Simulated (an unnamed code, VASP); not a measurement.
BN: VASP beside the unnamed code

POSCAR

```
BN
1.0
    2.4570000000      0.0000000000      0.0000000000
   -1.2285000000      2.1278244171      0.0000000000
    0.0000000000      0.0000000000     28.0000000000
B N
1 1
Direct
    0.3333333333      0.6666666667      0.5101964286
    0.6666666667      0.3333333333      0.4898035714
```

File INCAR.step1:

```
ALGO     = Normal         # electronic algorithm
DIPOL    = 0.5 0.5 0.500
EDIFF    = 1E-5           # SCF threshold, eV
ENCUT    = 580            # plane-wave cutoff, eV
GGA      = PE             # functional
GGA_COMPAT= False        
IDIPOL   = 3            
ISMEAR   = 0              # smearing method
LASPH    = True           # aspherical terms in the spheres
LCHARG   = False          # write CHGCAR
LDIPOL   = True         
LREAL    = False          # projectors in reciprocal space
LWAVE    = True           # write WAVECAR
NBANDS   = 11             # bands
NELM     = 120            # most SCF steps
NELMDL   = -8           
PREC     = Accurate       # precision mode
SIGMA    = 0.02           # smearing width, eV
```

The input INCAR.step2:

```
ALGO     = Normal         # electronic algorithm
DIPOL    = 0.5 0.5 0.500
EDIFF    = 1E-6           # SCF threshold, eV
ENCUT    = 580            # plane-wave cutoff, eV
GGA_COMPAT= False        
IDIPOL   = 3            
ISIF     = 2              # what is computed and relaxed
ISMEAR   = 0              # smearing method
ISTART   = 1            
LASPH    = True           # aspherical terms in the spheres
LCHARG   = False          # write CHGCAR
LDIPOL   = True         
LMIXTAU  = True         
LREAL    = False          # projectors in reciprocal space
LWAVE    = False          # write WAVECAR
METAGGA  = R2SCAN         # meta-GGA
NBANDS   = 11             # bands
NELM     = 120            # most SCF steps
PREC     = Accurate       # precision mode
SIGMA    = 0.02           # smearing width, eV
```

KPOINTS

```
k-points
0
Gamma
  12 12 1
```

Input for the unnamed code:

```yaml
crystal:
  lattice:
    - [2.457, 0.0, 0.0]
    - [-1.2285, 2.1278244171, 0.0]
    - [0.0, 0.0, 28.0]
  atoms:
    - { symbol: B, position: [0.3333333333, 0.6666666667, 0.5101964286] }
    - { symbol: "N", position: [0.6666666667, 0.3333333333, 0.4898035714] }
  periodic: [true, true, false]
basis:
  ecutwfc: 500
kpoints:
  mp_grid: { grid: [12, 12, 1] }
hamiltonian:
  xc: r2scan
scf:
  occupations: { method: gaussian, width: 0.02 }
output:
  forces: true
  stress: true
  eigenvalues: true
```

Alike in both runs: task single point; functional r2SCAN; k mesh 12 × 12 × 1; occupations gaussian, width 0.02 eV; no spin polarisation.

```csv
,VASP,unnamed code
version,VASP 6.6.1,unnamed code
potentials or method,"VASP PAW PBE potentials, release 64 (B, N), cutoff 580 eV","scalar-relativistic, plane waves, PAW"
valence electrons in the cell,8,8
```

```csv
,VASP,unnamed code,unnamed code less VASP
gap on the k mesh at the Fermi level (eV),1.33,1.33,-0.007
least direct gap on the mesh (eV),1.33,1.33,-0.007
rms of the force components (eV/Å),5.073,5.094,+0.0208
```

VASP's potentials were made for PBE, not for r2SCAN. Atom by atom the forces differ by 0.021 eV/Å (rms over components).

How long it took:

- unnamed code: 2.7 s of wall time on 4 threads of an Arm Neoverse V1, started by `dft run input.yaml --threads 4 --pin off --max-ram 12288MiB --backend cpu --events-out ev --progress --plain --runs-dir out`.

Each time is that of a single run on a shared host, so it is rough. A run may also have computed things that aren't shown. The unnamed code was a development build.
